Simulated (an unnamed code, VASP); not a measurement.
# InP in VASP and in the unnamed code

```
In P
1.0
     3.23868    0.00000    0.00000
     0.00000    5.50770    0.00000
     0.00000    0.00000    5.47253
In P
2 2
Cartesian
  0.8097 2.7539 1.4087
  2.4290 2.7539 4.0638
  2.4290 0.0000 4.7294
  0.8097 0.0000 0.7431
```

Change from the starting cell: the structure that the rattled cell fell into.

Alike in both runs: functional PBE; k mesh 14 × 8 × 8; occupations gaussian, width 0.1 eV; no spin polarisation.

The unnamed code relaxed the structure, and its values are those at the end. VASP's run is a single point on that final structure, the one shown.

|  | VASP | unnamed code |
| --- | --- | --- |
| version | VASP 6.6.1 | unnamed code |
| potentials or method | VASP PAW PBE potentials, release 64 (In_d, P) | scalar-relativistic, plane waves, PAW |
| plane-wave cutoff (eV) | 520 | 420 |
| valence electrons in the cell | 36 | 36 |

The unnamed code gave:

| Quantity | Value |
| --- | --- |
| gap on the k mesh at the Fermi level (eV) | none |
| pressure (GPa) | 0.0 |
| rms of the force components (eV/Å) | 0.000 |

Task: Which values does VASP return?

Result: gap on the k mesh at the Fermi level (eV): none; pressure (GPa): -0.1; rms of the force components (eV/Å): 0.026.

A gap of «none» marks a metal or a gap that the smearing closes.

How long it took:

|  | VASP | unnamed code |
| --- | --- | --- |
| wall time | not given | 142 s |
| run on | 1 core | 1 thread |
| processor | virtual AMD Turin | AMD EPYC 7R43 (Zen 3) |
| launch command | `mpirun -np 1 vasp_std > vasp.out` | `dft run input.yaml --threads 1 --pin off --max-ram 2560MiB --backend cpu --events-out ev --progress --plain --runs-dir out` |

Each run was timed once on a shared host, so it is rough. The unnamed code's time covers its whole relaxation, of 7 steps. The unnamed code was a development build.
